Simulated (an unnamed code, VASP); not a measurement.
## One calculation of Ba2Hf2O, two programs

The input INCAR:

```
PREC     = Accurate       # precision mode
ENCUT    = 600            # plane-wave cutoff, eV
EDIFF    = 1E-6           # SCF threshold, eV
ISMEAR   = 0              # smearing method
SIGMA    = 0.1            # smearing width, eV
LREAL    = False          # projectors in reciprocal space
LASPH    = True           # aspherical terms in the spheres
NELM     = 80             # most SCF steps
ALGO     = Normal         # electronic algorithm
ISIF     = 3              # what is computed and relaxed
LWAVE    = False          # write WAVECAR
LCHARG   = False          # write CHGCAR
GGA      = PE             # functional
IBRION   = 2              # ionic algorithm
NSW      = 90             # ionic steps
EDIFFG   = -0.04          # ionic threshold
```

Contents of KPOINTS:

```
Automatic mesh
0
Gamma
  6 6 2
```

File POSCAR:

```
Ba2Hf2O
1.0
    4.3327165000      0.0000000000      0.0000000000
   -2.1663582500      3.7522425500      0.0000000000
    0.0000000000      0.0000000000      8.3865713900
Ba Hf O
2 2 1
Direct
    0.0000000000      0.0000000000      0.1951103500
    0.0000000000      0.0000000000      0.8048896500
    0.3333333300      0.6666666700      0.5509101700
    0.6666666700      0.3333333300      0.4490898300
    0.0000000000      0.0000000000      0.5000000000
```

Input for the unnamed code:

```yaml
crystal:
  lattice:
    - [4.3327165, 0.0, 0.0]
    - [-2.16635825, 3.75224255, 0.0]
    - [0.0, 0.0, 8.38657139]
  atoms:
    - { symbol: Ba, position: [0.0, 0.0, 0.19511035] }
    - { symbol: Ba, position: [0.0, 0.0, 0.80488965] }
    - { symbol: Hf, position: [0.33333333, 0.66666667, 0.55091017] }
    - { symbol: Hf, position: [0.66666667, 0.33333333, 0.44908983] }
    - { symbol: O, position: [0.0, 0.0, 0.5] }
basis:
  ecutwfc: 420
kpoints:
  mp_grid: { grid: [6, 6, 2] }
hamiltonian:
  xc: pbe
scf:
  occupations: { method: gaussian, width: 0.1 }
  lower_state_search: "off"
output:
  forces: true
  stress: true
  eigenvalues: true
relax:
  adjacent_minimum: "off"
  f_tol: 0.04
  max_steps: 70
  cell: { stress_tol: 0.4 }
```

Alike in both runs: task relaxation of cell and atoms; functional PBE; k mesh 6 × 6 × 2; occupations gaussian, width 0.1 eV; no spin polarisation.

|  | VASP | unnamed code |
| --- | --- | --- |
| version | VASP 6.6.1 | unnamed code |
| potentials or method | VASP PAW PBE potentials, release 64 (Ba_sv, Hf_pv, O) | scalar-relativistic, plane waves, PAW |
| plane-wave cutoff (eV) | 600 | 420 |
| valence electrons in the cell | 46 | 78 |

```tsv
	VASP	unnamed code	unnamed code less VASP
gap on the k mesh at the Fermi level, each at its own relaxed structure (eV)	none	none	-
relaxed volume (Å³/atom)	26.27	26.68	+0.408
relaxed length of the cell vector where the two differ most in proportion (Å)	12.130	12.460	+0.3298
```

A gap of «none» marks a metal or a gap that the smearing closes. VASP's potentials hold 46 valence electrons a cell and the unnamed code's 78, so a difference there can come from the potentials and not from the codes.

The k mesh is coarse, so the values compare programs but aren't converged. Spin-orbit coupling is off throughout.

How long it took:

|  | unnamed code | VASP |
| --- | --- | --- |
| wall time | 294 s | not given |
| run on | 1 thread | 1 core |
| processor | AMD EPYC (Zen 3) | Intel Xeon 6975P-C (Granite Rapids) |
| launch command | `dft run input.yaml --threads 1 --pin off --max-ram 2560MiB --backend cpu --events-out ev --progress --plain --runs-dir out` | `mpirun -np 1 vasp_std > vasp.out` |

Each time is that of a single run on a host shared with other jobs, which can slow it. The unnamed code's time covers its whole relaxation, of 21 steps. The unnamed code was a development build. These times show the scale of the cost.
